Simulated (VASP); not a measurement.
# In3As (Pm-3m) in VASP: further runs

The runs below take In3As through single point, with PBE.

All numbers are computed with VASP 6.6.1; they aren't measurements. Logs are shortened: lines on timing, memory, paths and dates and some standing lists are left out, and cuts for length are marked.

### 1 The cell of the first run

The structure is cubic, space group Pm-3m (No. 221). The conventional cell has a = 4.695 Å, b = 4.695 Å, c = 4.695 Å, α = 90.00°, β = 90.00°, γ = 90.00°. Within 4.4 Å of In (site symmetry 4/mmm) lie 8 In at 3.32 Å and 4 As at 3.32 Å. As (site symmetry m-3m) has 12 In at 3.32 Å within 4.4 Å.

### 2 Single point, PBE

INCAR

```
PREC = Accurate
ENCUT = 500
EDIFF = 1E-6
ISMEAR = -1
SIGMA = 0.05
LREAL = F
LASPH = T
NELM = 120
ALGO = Normal
ISIF = 2
LWAVE = F
LCHARG = F
GGA = PE
NBANDS = 30
GGA_COMPAT = F
```

KPOINTS

```
Automatic mesh
0
Gamma
  6 6 6
```

POSCAR

```
In3As
1.0
    4.6947691951      0.0000000000      0.0000000000
    0.0000000000      4.6947691951      0.0000000000
    0.0000000000      0.0000000000      4.6947691951
In As
3 1
Direct
    0.5000000000      0.5000000000      0.0000000000
    0.5000000000      0.0000000000      0.5000000000
    0.0000000000      0.5000000000      0.5000000000
    0.0000000000      0.0000000000      0.0000000000
```

Potentials or basis: VASP PAW PBE potentials, release 64 (In_d, As).

Launch:

```
> cat potpaw_PBE.64/In_d/POTCAR potpaw_PBE.64/As/POTCAR > POTCAR
> mpirun -np 1 vasp_std > vasp.out
```

OUTCAR:

```text
PREC = Accurate
   ENCUT = 500
   EDIFF = 1E-6
   ISMEAR = -1
   LREAL = F
   LASPH = T
   NELM = 120
   ISIF = 2
   GGA = PE

 ion  position               nearest neighbor table
   1  0.500  0.500  0.000-   2 3.32   3 3.32   4 3.32   2 3.32   3 3.32   2 3.32   4 3.32   2 3.32
                             3 3.32   4 3.32   3 3.32   4 3.32
   2  0.500  0.000  0.500-   1 3.32   3 3.32   4 3.32   1 3.32   4 3.32   1 3.32   3 3.32   1 3.32
                             3 3.32   4 3.32   4 3.32   3 3.32
   3  0.000  0.500  0.500-   1 3.32   2 3.32   4 3.32   1 3.32   4 3.32   2 3.32   4 3.32   4 3.32
                             1 3.32   2 3.32   1 3.32   2 3.32
   4  0.000  0.000  0.000-   1 3.32   2 3.32   3 3.32   2 3.32   3 3.32   1 3.32   3 3.32   3 3.32
                             1 3.32   2 3.32   2 3.32   1 3.32

  LATTYP: Found a simple cubic cell.
 ALAT       =     4.6947691951

  Lattice vectors:

 A1 = (   4.6947691951,   0.0000000000,   0.0000000000)
 A2 = (   0.0000000000,   4.6947691951,   0.0000000000)
 A3 = (   0.0000000000,   0.0000000000,   4.6947691951)

Analysis of symmetry for initial positions (statically):
=====================================================================
 Subroutine PRICEL returns:
 Original cell was already a primitive cell.

 Routine SETGRP: Setting up the symmetry group for a
 simple cubic supercell.

 Subroutine GETGRP returns: Found 48 space group operations
 (whereof 48 operations were pure point group operations)
 out of a pool of 48 trial point group operations.

The static configuration has the point symmetry O_h .

Analysis of symmetry for dynamics (positions and initial velocities):
=====================================================================
 Subroutine PRICEL returns:
 Original cell was already a primitive cell.

 Routine SETGRP: Setting up the symmetry group for a
 simple cubic supercell.

 Subroutine GETGRP returns: Found 48 space group operations
 (whereof 48 operations were pure point group operations)
 out of a pool of 48 trial point group operations.

The dynamic configuration has the point symmetry O_h .

 Subroutine INISYM returns: Found 48 space group operations
 (whereof 48 operations are pure point group operations),
 and found     1 'primitive' translations

----------------------------------------------------------------------------------------

                                     Primitive cell

  volume of cell :     103.4767

  direct lattice vectors                    reciprocal lattice vectors
     4.694769195  0.000000000  0.000000000     0.213003016  0.000000000  0.000000000
     0.000000000  4.694769195  0.000000000     0.000000000  0.213003016  0.000000000
     0.000000000  0.000000000  4.694769195     0.000000000  0.000000000  0.213003016

  length of vectors
     4.694769195  4.694769195  4.694769195     0.213003016  0.213003016  0.213003016

  position of ions in fractional coordinates (direct lattice)
     0.500000000  0.500000000  0.000000000
     0.500000000  0.000000000  0.500000000
     0.000000000  0.500000000  0.500000000
     0.000000000  0.000000000  0.000000000

  ion indices of the primitive-cell ions
   primitive index   ion index
                 1           1
                 2           2
                 3           3
                 4           4

----------------------------------------------------------------------------------------

 KPOINTS: Automatic mesh

Automatic generation of k-mesh.
 Grid dimensions read from file:
 generate k-points for:    6    6    6

 Generating k-lattice:

  Cartesian coordinates                     Fractional coordinates (reciprocal lattice)
     0.035500503  0.000000000  0.000000000     0.166666667  0.000000000  0.000000000
     0.000000000  0.035500503  0.000000000     0.000000000  0.166666667  0.000000000
     0.000000000  0.000000000  0.035500503     0.000000000  0.000000000  0.166666667

  Length of vectors
     0.035500503  0.035500503  0.035500503

  Shift w.r.t. Gamma in fractional coordinates (k-lattice)
     0.000000000  0.000000000  0.000000000

 Subroutine IBZKPT returns following result:
 ===========================================

 Found     20 irreducible k-points:

 Following reciprocal coordinates:
            Coordinates               Weight
  0.000000  0.000000  0.000000      1.000000
  0.166667  0.000000  0.000000      6.000000
  0.333333  0.000000  0.000000      6.000000
  0.500000  0.000000  0.000000      3.000000
  0.166667  0.166667  0.000000     12.000000
  0.333333  0.166667  0.000000     24.000000
[... 12 lines left out ...]
  0.500000  0.500000  0.333333      6.000000
  0.500000  0.500000  0.500000      1.000000
   k-points           NKPTS =     20   k-points in BZ     NKDIM =     20   number of bands    NBANDS=     30
   number of dos      NEDOS =    301   number of ions     NIONS =      4
   total plane-waves  NPLWV =  46656
   dimension x,y,z NGX =    36 NGY =   36 NGZ =   36
   dimension x,y,z NGXF=    72 NGYF=   72 NGZF=   72
   ions per type =               3   1
   NGX,Y,Z   is equivalent  to a cutoff of  12.75, 12.75, 12.75 a.u.
   NGXF,Y,Z  is equivalent  to a cutoff of  25.50, 25.50, 25.50 a.u.
 SYSTEM =  unknown system
   PREC   = accura    normal or accurate (medium, high low for compatibility)
   ISTART =      0    job   : 0-new  1-cont  2-samecut
   ICHARG =      2    charge: 1-file 2-atom 10-const
   ISPIN  =      1    spin polarized calculation?
   LNONCOLLINEAR =      F non collinear calculations
   LSORBIT =      F    spin-orbit coupling
   LASPH  =      T    aspherical Exc in radial PAW
   ENCUT  =  500.0 eV  36.75 Ry    6.06 a.u.   8.56  8.56  8.56*2*pi/ulx,y,z
   NELM   =    120;   NELMIN=  2; NELMDL= -5     # of ELM steps
   EDIFF  = 0.1E-05   stopping-criterion for ELM
   LREAL  =      F    real-space projection
   EDIFFG = 0.1E-04   stopping-criterion for IOM
   NSW    =      0    number of steps for IOM
   IBRION =     -1    ionic relax: 0-MD 1-quasi-New 2-CG
   NFREE  =      0    steps in history (QN), initial steepest desc. (CG)
   ISIF   =      2    stress and relaxation
   ISYM   =      2    0-nonsym 1-usesym 2-fastsym
   POTIM  = 0.5000    time-step for ionic-motion
   TEBEG  =    0.0;   TEEND  =   0.0 temperature during run
   PSTRESS=    0.0 pullay stress
   NELECT =      44.0000    total number of electrons
   NUPDOWN=      -1.0000    fix difference up-down
   EMIN   =  10.00;   EMAX   =-10.00  energy-range for DOS
   EFERMI =   0.00;   METHOD = LEGACY
   ISMEAR =    -1;   SIGMA  =   0.05  broadening in eV -4-tet -1-fermi 0-gaus
   EFERMI_NEDOS =   21; number of points for ismear=-14 and -15
   IALGO  =     38    algorithm
   IMIX   =      4    mixing-type and parameters
     AMIX     =   0.40;   BMIX     =  1.00
     AMIX_MAG =   1.60;   BMIX_MAG =  1.00
  volume/ion in A,a.u.               =      25.87       174.57
  Fermi-wavevector in a.u.,A,eV,Ry     =   1.231057  2.326360 20.619646  1.515501
  Thomas-Fermi vector in A             =   2.365881
   LORBIT       =      0    0 simple, 1 ext, 2 COOP (PROOUT), +10 PAW based schemes
   GGA     = PE    functional components
   LHFCALC =     F    Hartree Fock is set to
   AEXX    =    0.0000 exact exchange contribution
   IVDW    =     0    specifies the selected vdW correction
   LEPSILON=     F    determine dielectric tensor
   LRPA    =     F    only Hartree local field effects (RPA)
 non-spin polarized calculation
  energy-cutoff  :      500.00
  volume of cell :      103.48
 maximum number of plane-waves:      2666
 NGX is ok and might be reduce to    36

 number of electron      44.0000000 magnetization

 Free energy of the ion-electron system (eV)
  ---------------------------------------------------
  ext. energy  EPLUGINS =         0.00000000
  ---------------------------------------------------
  free energy    TOTEN  =       -12.05687160 eV

  energy without entropy =      -12.04185988  energy(sigma->0) =      -12.04936574

 E-fermi :   6.4435     XC(G=0): -10.0724

 val. band max:        6.4386707689   @ k =   0.1667   0.1667   0.1667
 cond. band min:       6.4597189784   @ k =   0.5000   0.0000   0.0000
 fundamental gap:      0.0210482095
 Fermi energy:         6.4434904897

 k-point     1 :       0.0000    0.0000    0.0000
  band No.  band energies     occupation
      1      -8.1963      2.00000
      2      -8.1845      2.00000
      3      -8.1845      2.00000
      4      -8.1845      2.00000
      5      -8.0155      2.00000
      6      -8.0155      2.00000
[... 22 lines left out ...]
     29      12.4036      0.00000
     30      13.7066      0.00000

 k-point     2 :       0.1667    0.0000    0.0000
  band No.  band energies     occupation
      1      -8.1796      2.00000
      2      -8.1709      2.00000
      3      -8.1553      2.00000
      4      -8.1553      2.00000
      5      -8.0118      2.00000
      6      -7.9960      2.00000
[... 22 lines left out ...]
     29      13.1088      0.00000
     30      13.8300      0.00000

 k-point     3 :       0.3333    0.0000    0.0000
  band No.  band energies     occupation
      1      -8.1692      2.00000
      2      -8.1079      2.00000
      3      -8.0740      2.00000
      4      -8.0740      2.00000
      5      -8.0024      2.00000
      6      -7.9468      2.00000
[... 22 lines left out ...]
     29      13.4279      0.00000
     30      13.5728      0.00000

 k-point     4 :       0.5000    0.0000    0.0000
  band No.  band energies     occupation
      1      -8.1637      2.00000
      2      -8.0634      2.00000
      3      -7.9904      2.00000
      4      -7.9790      2.00000
      5      -7.9790      2.00000
      6      -7.9358      2.00000
[... 22 lines left out ...]
     29      11.6472      0.00000
     30      12.7606      0.00000

 k-point     5 :       0.1667    0.1667    0.0000
  band No.  band energies     occupation
      1      -8.1600      2.00000
      2      -8.1556      2.00000
      3      -8.1410      2.00000
      4      -8.1256      2.00000
      5      -8.0007      2.00000
      6      -7.9826      2.00000
[... 22 lines left out ...]
     29      13.2735      0.00000
     30      13.6227      0.00000
[... 394 lines left out ...]
     29      13.6962      0.00000
     30      14.7444      0.00000

 k-point    18 :       0.5000    0.3333    0.3333
  band No.  band energies     occupation
      1      -8.0906      2.00000
      2      -8.0774      2.00000
      3      -8.0495      2.00000
      4      -8.0403      2.00000
      5      -8.0302      2.00000
      6      -8.0190      2.00000
[... 22 lines left out ...]
     29      13.9012      0.00000
     30      14.0196      0.00000

 k-point    19 :       0.5000    0.5000    0.3333
  band No.  band energies     occupation
      1      -8.0923      2.00000
      2      -8.0727      2.00000
      3      -8.0727      2.00000
      4      -8.0724      2.00000
      5      -8.0213      2.00000
      6      -8.0213      2.00000
[... 22 lines left out ...]
     29      14.1230      0.00000
     30      15.0182      0.00000

 k-point    20 :       0.5000    0.5000    0.5000
  band No.  band energies     occupation
      1      -8.1167      2.00000
      2      -8.0860      2.00000
      3      -8.0860      2.00000
      4      -8.0860      2.00000
      5      -8.0275      2.00000
      6      -8.0275      2.00000
[... 22 lines left out ...]
     29      15.4798      0.00000
     30      15.4800      0.00000

------------------------ aborting loop because EDIFF is reached ----------------------------------------

  FORCE on cell =-STRESS in cart. coord.  units (eV):
  Direction    XX          YY          ZZ          XY          YZ          ZX
  --------------------------------------------------------------------------------------
  -------------------------------------------------------------------------------------
  Total       -0.0228679     -0.0228679     -0.0228679     -0.0000000      0.0000000     -0.0000000
  in kB       -0.3540737     -0.3540737     -0.3540737     -0.0000000      0.0000000     -0.0000000
  external PRESSURE =      -0.3540737 kB  Pullay stress =       0.0000000 kB

 VOLUME and BASIS-vectors are now :
 -----------------------------------------------------------------------------
  energy-cutoff  :      500.00
  volume of cell :      103.48
      direct lattice vectors                 reciprocal lattice vectors
     4.694769195  0.000000000  0.000000000     0.213003016  0.000000000  0.000000000
     0.000000000  4.694769195  0.000000000     0.000000000  0.213003016  0.000000000
     0.000000000  0.000000000  4.694769195     0.000000000  0.000000000  0.213003016

 POSITION                                       TOTAL-FORCE (eV/Angst)
 -----------------------------------------------------------------------------------
      2.34738      2.34738      0.00000         0.000000      0.000000      0.000000
      2.34738      0.00000      2.34738         0.000000      0.000000      0.000000
      0.00000      2.34738      2.34738         0.000000      0.000000      0.000000
      0.00000      0.00000      0.00000         0.000000      0.000000      0.000000
 -----------------------------------------------------------------------------------
    total drift:                                0.000000      0.000000      0.000000

  FREE ENERGIE OF THE ION-ELECTRON SYSTEM (eV)
  ---------------------------------------------------
  free  energy   TOTEN  =       -12.0568716034 eV

  energy  without entropy=      -12.0418598850  energy(sigma->0) =      -12.04936574
```

It took 39 s on 1 thread of Intel Xeon 8481C, shared host; peak memory 0.22 GiB.

Results:

| Item | Value |
| --- | --- |
| Free energy | -12.0569 eV |
| Pressure | 0.0 GPa |
| Band gap on the k mesh | zero (bands 22 and 23 overlap by 3.75 eV) |

Levels at points of the mesh, in eV from the Fermi level:
```csv
k point,band 19,band 20,band 21,band 22,band 23,band 24,band 25,band 26
"(0.00, 0.00, 0.00)",-2.77,-2.77,-1.88,-1.88,2.09,2.09,2.09,4.56
"(0.50, 0.00, 0.00)",-1.52,-1.52,-1.22,0.02,0.02,0.05,1.53,4.64
"(0.50, 0.50, 0.00)",-5.73,-0.71,-0.33,0.45,0.45,1.75,1.99,1.99
"(0.50, 0.50, 0.50)",-4.17,-3.84,-3.84,-3.84,-3.27,4.67,4.67,4.67
```

Caveat: spin-orbit coupling is left out, which moves the levels of the heavy elements.

(Continued in part 2 of 2.)

The gap in the log of VASP goes by the Fermi energy; the results here count the filled bands.